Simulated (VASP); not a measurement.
Crystal: Sb.

```xyz
2
Lattice="2.1542 1.2437 3.7580 -2.1542 1.2437 3.7580 0.0000 -2.4875 3.7580" Properties=species:S:1:pos:R:3 pbc="T T T"
Sb    0.0000    0.0000    2.6324
Sb    0.0000    0.0000    8.6416
```

```yaml
Program: VASP 6.6.1
Task: relaxation of cell and atoms
Functional: PBEsol
Potentials_or_basis: VASP PAW PBE potentials, release 64 (Sb)
Cutoff: 500 eV
k_mesh: 9 × 9 × 9
Occupations: methfessel-paxton, width 0.05 eV
Spin: no spin polarisation
```

At the start: pressure 0.3 GPa; volume 30.21 Å³/atom.

Q: How do energy, volume and symmetry change on relaxing?

A: Over 7 steps the energy falls by 2.7 meV/atom and the volume is 29.96 Å³/atom (-0.8 %); space group R-3m (No. 166, to 0.1 Å) before and after.

The path:
| step | energy change (eV) | largest force (eV/Å) | pressure (GPa) | volume (Å³) |
| --- | --- | --- | --- | --- |
| 1 | 0.0000 | 0.1720 | 0.29 | 60.41 |
| 2 | -0.0023 | 0.0544 | -0.43 | 60.88 |
| 3 | -0.0023 | 0.0505 | -0.45 | 60.90 |
| 4 | -0.0044 | 0.0259 | -0.24 | 60.42 |
| 5 | -0.0053 | 0.0000 | 0.03 | 59.89 |
| 6 | -0.0053 | 0.0010 | 0.04 | 59.86 |
| 7 | -0.0053 | 0.0075 | -0.03 | 59.91 |

Final structure:
```
Sb
1.0
     2.16376    1.24925    3.69410
    -2.16376    1.24925    3.69410
     0.00000   -2.49850    3.69410
Sb
2
Direct
  0.23574 0.23574 0.23574
  0.76426 0.76426 0.76426
```

Caveat: the PAW data sets were made with another functional, which shifts forces and pressure a little.

The PBEsol cell relaxation behind this (2 atoms in its input) took 2.5 min of wall time on one MPI rank of Intel Xeon 8481C. The command was `mpirun -np 1 vasp_std > vasp.out`. The host was shared with other jobs, which can slow a run.
